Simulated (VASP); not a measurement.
# NaCl (Fm-3m) in VASP: single point with PBE

Aim: the single point of NaCl with PBE.

Everything below comes from runs of VASP 6.6.1. Logs are shortened: lines on timing, memory, paths and dates and some standing lists are left out, and cuts for length are marked.

## (1) The cell of the first run

It takes space group Fm-3m (No. 225, cubic). The conventional cell has a = 5.620 Å, b = 5.620 Å, c = 5.620 Å, α = 90.00°, β = 90.00°, γ = 90.00°. Within 3.7 Å of Na (site symmetry m-3m) lie 6 Cl at 2.81 Å. Cl (site symmetry m-3m) has 6 Na at 2.81 Å within 3.7 Å.

## (2) Single point, PBE

Input file INCAR:

```
PREC = Accurate
ENCUT = 500
EDIFF = 1E-6
ISMEAR = 0
SIGMA = 0.01
LREAL = False
LASPH = True
NELM = 120
ALGO = Normal
ISIF = 2
LWAVE = False
LCHARG = False
GGA = PE
NBANDS = 14
GGA_COMPAT = False
```

Input file KPOINTS:

```
regular mesh
0
Gamma
  6 6 6
```

Input file POSCAR:

```
NaCl
1.0
    0.0000000000      2.8100000000      2.8100000000
    2.8100000000      0.0000000000      2.8100000000
    2.8100000000      2.8100000000      0.0000000000
Na Cl
1 1
Direct
    0.0000000000      0.0000000000      0.0000000000
    0.5000000000      0.5000000000      0.5000000000
```

Potentials or basis: VASP PAW PBE potentials, release 64 (Na_pv, Cl).

On the command line:

```bash
$ cat potpaw_PBE.64/Na_pv/POTCAR potpaw_PBE.64/Cl/POTCAR > POTCAR
$ mpirun -np 1 vasp_std > vasp.out
```

OUTCAR:

```text
PREC = Accurate
   ENCUT = 500
   EDIFF = 1E-6
   ISMEAR = 0
   LREAL = False
   LASPH = True
   NELM = 120
   ISIF = 2
   GGA = PE

 ion  position               nearest neighbor table
   1  0.000  0.000  0.000-
   2  0.500  0.500  0.500-

  LATTYP: Found a face centered cubic cell.
 ALAT       =     5.6200000000

  Lattice vectors:

 A1 = (   0.0000000000,   2.8100000000,   2.8100000000)
 A2 = (   2.8100000000,   0.0000000000,   2.8100000000)
 A3 = (   2.8100000000,   2.8100000000,   0.0000000000)

Analysis of symmetry for initial positions (statically):
=====================================================================
 Subroutine PRICEL returns:
 Original cell was already a primitive cell.

 Routine SETGRP: Setting up the symmetry group for a
 face centered cubic supercell.

 Subroutine GETGRP returns: Found 48 space group operations
 (whereof 48 operations were pure point group operations)
 out of a pool of 48 trial point group operations.

The static configuration has the point symmetry O_h .

Analysis of symmetry for dynamics (positions and initial velocities):
=====================================================================
 Subroutine PRICEL returns:
 Original cell was already a primitive cell.

 Routine SETGRP: Setting up the symmetry group for a
 face centered cubic supercell.

 Subroutine GETGRP returns: Found 48 space group operations
 (whereof 48 operations were pure point group operations)
 out of a pool of 48 trial point group operations.

The dynamic configuration has the point symmetry O_h .

 Subroutine INISYM returns: Found 48 space group operations
 (whereof 48 operations are pure point group operations),
 and found     1 'primitive' translations

----------------------------------------------------------------------------------------

                                     Primitive cell

  volume of cell :      44.3761

  direct lattice vectors                    reciprocal lattice vectors
     0.000000000  2.810000000  2.810000000    -0.177935943  0.177935943  0.177935943
     2.810000000  0.000000000  2.810000000     0.177935943 -0.177935943  0.177935943
     2.810000000  2.810000000  0.000000000     0.177935943  0.177935943 -0.177935943

  length of vectors
     3.973940110  3.973940110  3.973940110     0.308194094  0.308194094  0.308194094

  position of ions in fractional coordinates (direct lattice)
     0.000000000  0.000000000  0.000000000
     0.500000000  0.500000000  0.500000000

  ion indices of the primitive-cell ions
   primitive index   ion index
                 1           1
                 2           2

----------------------------------------------------------------------------------------

 KPOINTS: regular mesh

Automatic generation of k-mesh.
 Grid dimensions read from file:
 generate k-points for:    6    6    6

 Generating k-lattice:

  Cartesian coordinates                     Fractional coordinates (reciprocal lattice)
    -0.029655991  0.029655991  0.029655991     0.166666667  0.000000000  0.000000000
     0.029655991 -0.029655991  0.029655991     0.000000000  0.166666667  0.000000000
     0.029655991  0.029655991 -0.029655991     0.000000000  0.000000000  0.166666667

  Length of vectors
     0.051365682  0.051365682  0.051365682

  Shift w.r.t. Gamma in fractional coordinates (k-lattice)
     0.000000000  0.000000000  0.000000000

 Subroutine IBZKPT returns following result:
 ===========================================

 Found     16 irreducible k-points:

 Following reciprocal coordinates:
            Coordinates               Weight
  0.000000  0.000000  0.000000      1.000000
  0.166667  0.000000  0.000000      8.000000
  0.333333  0.000000  0.000000      8.000000
  0.500000  0.000000  0.000000      4.000000
  0.166667  0.166667  0.000000      6.000000
  0.333333  0.166667  0.000000     24.000000
[... 8 lines left out ...]
 -0.333333  0.333333  0.166667     24.000000
 -0.333333  0.500000  0.166667     12.000000
   k-points           NKPTS =     16   k-points in BZ     NKDIM =     16   number of bands    NBANDS=     14
   number of dos      NEDOS =    301   number of ions     NIONS =      2
   total plane-waves  NPLWV =  27000
   dimension x,y,z NGX =    30 NGY =   30 NGZ =   30
   dimension x,y,z NGXF=    60 NGYF=   60 NGZF=   60
   ions per type =               1   1
   NGX,Y,Z   is equivalent  to a cutoff of  12.55, 12.55, 12.55 a.u.
   NGXF,Y,Z  is equivalent  to a cutoff of  25.10, 25.10, 25.10 a.u.
 SYSTEM =  unknown system
   PREC   = accura    normal or accurate (medium, high low for compatibility)
   ISTART =      0    job   : 0-new  1-cont  2-samecut
   ICHARG =      2    charge: 1-file 2-atom 10-const
   ISPIN  =      1    spin polarized calculation?
   LNONCOLLINEAR =      F non collinear calculations
   LSORBIT =      F    spin-orbit coupling
   LASPH  =      T    aspherical Exc in radial PAW
   ENCUT  =  500.0 eV  36.75 Ry    6.06 a.u.   7.25  7.25  7.25*2*pi/ulx,y,z
   NELM   =    120;   NELMIN=  2; NELMDL= -5     # of ELM steps
   EDIFF  = 0.1E-05   stopping-criterion for ELM
   LREAL  =      F    real-space projection
   EDIFFG = 0.1E-04   stopping-criterion for IOM
   NSW    =      0    number of steps for IOM
   IBRION =     -1    ionic relax: 0-MD 1-quasi-New 2-CG
   NFREE  =      0    steps in history (QN), initial steepest desc. (CG)
   ISIF   =      2    stress and relaxation
   ISYM   =      2    0-nonsym 1-usesym 2-fastsym
   POTIM  = 0.5000    time-step for ionic-motion
   TEBEG  =    0.0;   TEEND  =   0.0 temperature during run
   PSTRESS=    0.0 pullay stress
   NELECT =      14.0000    total number of electrons
   NUPDOWN=      -1.0000    fix difference up-down
   EMIN   =  10.00;   EMAX   =-10.00  energy-range for DOS
   EFERMI =   0.00;   METHOD = LEGACY
   ISMEAR =     0;   SIGMA  =   0.01  broadening in eV -4-tet -1-fermi 0-gaus
   EFERMI_NEDOS =   21; number of points for ismear=-14 and -15
   IALGO  =     38    algorithm
   IMIX   =      4    mixing-type and parameters
     AMIX     =   0.40;   BMIX     =  1.00
     AMIX_MAG =   1.60;   BMIX_MAG =  1.00
  volume/ion in A,a.u.               =      22.19       149.73
  Fermi-wavevector in a.u.,A,eV,Ry     =   1.114469  2.106040 16.898985  1.242040
  Thomas-Fermi vector in A             =   2.251064
   LORBIT       =      0    0 simple, 1 ext, 2 COOP (PROOUT), +10 PAW based schemes
   GGA     = PE    functional components
   LHFCALC =     F    Hartree Fock is set to
   AEXX    =    0.0000 exact exchange contribution
   IVDW    =     0    specifies the selected vdW correction
   LEPSILON=     F    determine dielectric tensor
   LRPA    =     F    only Hartree local field effects (RPA)
 non-spin polarized calculation
 Gauss-broadening in eV      SIGMA  =   0.01
  energy-cutoff  :      500.00
  volume of cell :       44.38
 maximum number of plane-waves:      1158
 NGX is ok and might be reduce to    30

 number of electron      14.0000000 magnetization

 Free energy of the ion-electron system (eV)
  ---------------------------------------------------
  ext. energy  EPLUGINS =         0.00000000
  ---------------------------------------------------
  free energy    TOTEN  =        -6.77178204 eV

  energy without entropy =       -6.77178204  energy(sigma->0) =       -6.77178204

 E-fermi :  -0.5803     XC(G=0):  -8.2120

 val. band max:       -0.6695215965   @ k =   0.0000   0.0000   0.0000
 cond. band min:       4.4786226623   @ k =   0.0000   0.0000   0.0000
 fundamental gap:      5.1481442588
 Fermi energy:        -0.5802686321

 k-point     1 :       0.0000    0.0000    0.0000
  band No.  band energies     occupation
      1     -21.4679      2.00000
      2     -21.4679      2.00000
      3     -21.4679      2.00000
      4     -13.3528      2.00000
      5      -0.6695      2.00000
      6      -0.6695      2.00000
      7      -0.6695      2.00000
      8       4.4786      0.00000
      9      10.4616      0.00000
     10      10.4616      0.00000
     11      10.4616      0.00000
     12      12.6363      0.00000
     13      12.6363      0.00000
     14      14.2606      0.00000

 k-point     2 :       0.1667    0.0000    0.0000
  band No.  band energies     occupation
      1     -21.4757      2.00000
      2     -21.4684      2.00000
      3     -21.4684      2.00000
      4     -13.2696      2.00000
      5      -1.2796      2.00000
      6      -0.7401      2.00000
      7      -0.7401      2.00000
      8       5.2977      0.00000
      9       9.6754      0.00000
     10      10.7480      0.00000
     11      10.7480      0.00000
     12      12.3179      0.00000
     13      12.3179      0.00000
     14      15.3595      0.00000

 k-point     3 :       0.3333    0.0000    0.0000
  band No.  band energies     occupation
      1     -21.4910      2.00000
      2     -21.4696      2.00000
      3     -21.4696      2.00000
      4     -13.0959      2.00000
      5      -2.2248      2.00000
      6      -0.8746      2.00000
      7      -0.8746      2.00000
      8       6.4135      0.00000
      9       9.4645      0.00000
     10      10.5618      0.00000
     11      10.5618      0.00000
     12      13.4164      0.00000
     13      13.4164      0.00000
     14      14.6414      0.00000
[... 188 lines left out ...]
 k-point    15 :      -0.3333    0.3333    0.1667
  band No.  band energies     occupation
      1     -21.4887      2.00000
      2     -21.4795      2.00000
      3     -21.4743      2.00000
      4     -12.9559      2.00000
      5      -2.1623      2.00000
      6      -1.6676      2.00000
      7      -1.2106      2.00000
      8       8.2748      0.00000
      9       8.5261      0.00000
     10       9.3452      0.00000
     11      11.2490      0.00000
     12      13.6181      0.00000
     13      15.0472      0.00000
     14      16.0519      0.00000

 k-point    16 :      -0.3333    0.5000    0.1667
  band No.  band energies     occupation
      1     -21.4857      2.00000
      2     -21.4795      2.00000
      3     -21.4780      2.00000
      4     -12.9436      2.00000
      5      -2.1266      2.00000
      6      -1.5942      2.00000
      7      -1.3966      2.00000
      8       7.7553      0.00000
      9       8.2370      0.00000
     10       9.8888      0.00000
     11      11.4592      0.00000
     12      14.6157      0.00000
     13      15.6277      0.00000
     14      15.7415      0.00000

------------------------ aborting loop because EDIFF is reached ----------------------------------------

  FORCE on cell =-STRESS in cart. coord.  units (eV):
  Direction    XX          YY          ZZ          XY          YZ          ZX
  --------------------------------------------------------------------------------------
  -------------------------------------------------------------------------------------
  Total        0.2750848      0.2750848      0.2750848     -0.0000000      0.0000000      0.0000000
  in kB        9.9318070      9.9318070      9.9318070     -0.0000000      0.0000000      0.0000000
  external PRESSURE =       9.9318070 kB  Pullay stress =       0.0000000 kB

 VOLUME and BASIS-vectors are now :
 -----------------------------------------------------------------------------
  energy-cutoff  :      500.00
  volume of cell :       44.38
      direct lattice vectors                 reciprocal lattice vectors
     0.000000000  2.810000000  2.810000000    -0.177935943  0.177935943  0.177935943
     2.810000000  0.000000000  2.810000000     0.177935943 -0.177935943  0.177935943
     2.810000000  2.810000000  0.000000000     0.177935943  0.177935943 -0.177935943

 POSITION                                       TOTAL-FORCE (eV/Angst)
 -----------------------------------------------------------------------------------
      0.00000      0.00000      0.00000         0.000000      0.000000      0.000000
      2.81000      2.81000      2.81000         0.000000      0.000000      0.000000
 -----------------------------------------------------------------------------------
    total drift:                               -0.000000      0.000000      0.000000

  FREE ENERGIE OF THE ION-ELECTRON SYSTEM (eV)
  ---------------------------------------------------
  free  energy   TOTEN  =        -6.7717820436 eV

  energy  without entropy=       -6.7717820436  energy(sigma->0) =       -6.77178204
```

Run time: 12 s. Hardware: 1 thread of Intel Xeon (Emerald Rapids), shared host; peak memory 0.16 GiB.

What came out:

| Property | Result |
| --- | --- |
| Free energy | -6.7718 eV |
| Pressure | 1.0 GPa |
| Band gap on the k mesh | 5.15 eV |

A hybrid or GW would open this gap; PBE tends to underestimate it.
